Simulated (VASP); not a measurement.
LaPSe4: relaxation of cell and atoms with PBE

The system is LaPSe4.

```
La P Se
1.0
     4.25510    0.00000    0.00000
     0.00000    4.25510    0.00000
     0.00000    0.00000    7.33424
La P Se
1 1 4
Direct
  0.50000 0.50000 0.50000
  0.00000 0.00000 0.00000
  0.50000 0.00000 0.00000
  0.00000 0.50000 0.00000
  0.00000 0.00000 0.27700
  0.00000 0.00000 0.72300
```

The cell was generated, and may not be a known phase.

```
Program                : VASP 6.6.1
Task                   : relaxation of cell and atoms
Functional             : PBE
Potentials or basis    : VASP PAW PBE potentials, release 64 (La, P, Se)
Cutoff                 : 500 eV
k mesh                 : 3 × 3 × 2
Occupations            : gaussian, width 0.15 eV
Spin                   : no spin polarisation
Dipole correction      : no
Further INCAR settings : ALGO = Normal; EDIFF = 1e-07; IBRION = 2; EDIFFG = -0.08; NSW = 36; ISIF = 3
```

| Property | Result |
| --- | --- |
| Relaxed volume | 26.93 Å³/atom |
| Relaxed cell | a = 4.633 Å, b = 4.633 Å, c = 7.526 Å, α = 90.00°, β = 90.00°, γ = 90.00° |
| Space group after relaxing (to 0.1 Å) | P4/mmm (No. 123) |
| Energy gained by relaxing | 780.7 meV/atom |
| Ionic steps | 8 |
| Pressure after relaxing | 0.4 GPa |
| Largest force after relaxing | 0.057 eV/Å |
| Band gap on the k mesh | zero (bands 20 and 21 overlap by 1.02 eV) |

Forces on the atoms (eV/Å):
```
La   0.000  0.000  0.000
P    0.000  0.000  0.000
Se   0.000  0.000  0.000
Se   0.000  0.000  0.000
Se   0.000  0.000 -0.057
Se   0.000  0.000  0.057
```

Stress tensor (GPa, compression positive):
```
0.36 0.00 0.00
0.00 0.36 0.00
0.00 0.00 0.46
```

The path:
```
step  energy change (eV)  largest force (eV/Å)  pressure (GPa)  volume (Å³)
   1              0.0000                9.3640           25.54       132.79
   2             -3.3562                1.0575           -6.57       212.49
   3             -4.1670                1.1463           -1.65       173.06
   4             -4.1673                1.1720           -1.44       172.19
   5             -4.1663                1.1997           -1.22       171.33
   6             -4.5356                0.8366           -1.32       168.03
   7             -4.6786                0.1076           -0.73       164.85
   8             -4.6845                0.0569            0.39       161.56
```

Final structure:
```
La P Se
1.0
     4.63330    0.00000    0.00000
     0.00000    4.63330    0.00000
     0.00000    0.00000    7.52594
La P Se
1 1 4
Cartesian
  2.3166 2.3166 3.7630
  0.0000 0.0000 7.5259
  2.3166 0.0000 7.5259
  0.0000 2.3166 7.5259
  0.0000 0.0000 2.4828
  0.0000 0.0000 5.0431
```

Levels at points of the mesh, in eV from the Fermi level:
```
           k point  band 17  band 18  band 19  band 20  band 21  band 22  band 23  band 24
(0.00, 0.00, 0.00)    -1.96    -0.98    -0.49    -0.45    -0.45    -0.31     0.68     0.68
(0.00, 0.00, 0.50)    -1.44    -1.27    -0.45    -0.45     0.22     0.61     0.61     0.67
```

It took 9 min on 1 thread of Intel(R) Xeon(R) Processor (Emerald Rapids), with other jobs on the host, peak memory 0.25 GiB.

Caveat: the k points lie up to 0.45 Å⁻¹ apart in the final cell, too coarse for converged energies and pressures of a metal; the volume moved by over 15 % at a fixed basis, so the end points are rough; spin-orbit coupling is left out, which moves the levels of the heavy elements; the relaxation stopped at a loose force limit of 0.08 eV/Å, so its end isn't a converged minimum.
